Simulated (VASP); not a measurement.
Here is a VASP 6.6.1 calculation.

The input INCAR:

```
PREC = Accurate ; ENCUT = 600
EDIFF = 1E-6 ; ISMEAR = -1
SIGMA = 0.1 ; LREAL = F
LASPH = T ; NELM = 60
ALGO = Normal ; ISIF = 3
LWAVE = F ; LCHARG = F
GGA = CA ; IBRION = 2
NSW = 60 ; EDIFFG = -0.005
```

File KPOINTS:

```
Automatic mesh
0
Gamma
  15 15 15
```

POSCAR

```
Cd
1.0
   -1.7178341677      1.7178341677      1.7178341677
    1.7178341677     -1.7178341677      1.7178341677
    1.7178341677      1.7178341677     -1.7178341677
Cd
1
Direct
    0.0000000000      0.0000000000      0.0000000000
```

Potentials or basis: VASP PAW LDA potentials, release 64 (Cd).

Run with:

```sh
$ cat potpaw_LDA.64/Cd/POTCAR > POTCAR
$ mpirun -np 1 vasp_std > vasp.out
```

Question: Estimate the relaxed cell.

Answer: a = 2.984 Å, b = 2.984 Å, c = 2.984 Å, α = 109.47°, β = 109.47°, γ = 109.47°.

Question: Estimate the space group after relaxing (to 0.1 Å).

Answer: Im-3m (No. 229).

Question: What does it give for the relaxed volume?

Answer: 20.45 Å³/atom.

Final structure:
```cif
data_structure
_symmetry_space_group_name_H-M 'P 1'
_symmetry_Int_Tables_number 1
_cell_length_a 2.9838
_cell_length_b 2.9838
_cell_length_c 2.9838
_cell_angle_alpha 109.471
_cell_angle_beta 109.471
_cell_angle_gamma 109.471
_cell_volume 20.45
loop_
_atom_site_label
_atom_site_type_symbol
_atom_site_fract_x
_atom_site_fract_y
_atom_site_fract_z
_atom_site_occupancy
Cd1 Cd 0.00000 0.00000 0.00000 1
```

Run time: the LDA cell relaxation behind this took 14 s on one MPI rank of Intel Xeon Platinum 8488C (Sapphire Rapids). The host was shared with other jobs, which can slow a run.
